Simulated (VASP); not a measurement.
Runs of VASP 6.6.1 on As. The structure is that of space group P6_3/mmc (No. 194), or close to it. The cells are those of the table. This isn't the form of As at room conditions, which is rhombohedral.

```csv
task,cell,k mesh,cutoff (eV),gap on the mesh (eV),pressure (GPa),relaxed volume (Å³/atom)
single point,"a = 3.572, b = 3.572, c = 3.395 Å, angles 90.0, 90.0, 120.0°, 2 atoms",6 × 6 × 6,500,none,(a),-
single point,"a = 3.684, b = 3.684, c = 3.558 Å, angles 90.0, 90.0, 120.0°, 2 atoms",6 × 6 × 6,500,none,0.2,-
single point,"a = 3.668, b = 3.668, c = 3.560 Å, angles 90.0, 90.0, 120.0°, 2 atoms",12 × 12 × 12,520,none,0.1,-
relaxation of cell and atoms,"relaxed from a = 3.572, b = 3.572, c = 3.395 Å, angles 90.0, 90.0, 120.0°, 2 atoms",6 × 6 × 6,500,none,-0.1,(b)
relaxation of cell and atoms,"relaxed from a = 3.684, b = 3.684, c = 3.558 Å, angles 90.0, 90.0, 120.0°, 2 atoms",12 × 12 × 12,600,none,0.0,20.78
```

Alike in all rows: level PBE; potentials or basis VASP PAW PBE potentials, release 64 (As); no spin polarisation; smearing gaussian 0.1 eV.

Q: Fill in the values left out.

A: (a) 10.8; (b) 20.97.

Caveats: the stress differs along the axes, from 8 to 15 GPa (at least some runs).

A k mesh can miss the band edges, and the runs leave out spin-orbit coupling on As.

A gap of «none» marks levels without a gap at the run's occupations.

Wall times with 2 atoms in the input: PBE single point (3 runs), 7.8 to 26 s each; PBE cell relaxation (2 runs), 24 to 83 s each. They ran on one MPI rank of AMD EPYC 7R13 (Zen 3) or Intel Xeon Platinum 8488C (Sapphire Rapids). Launch command: `mpirun -np 1 vasp_std > vasp.out`. This isn't a like-for-like benchmark. The hosts were shared with other jobs, which can slow a run.
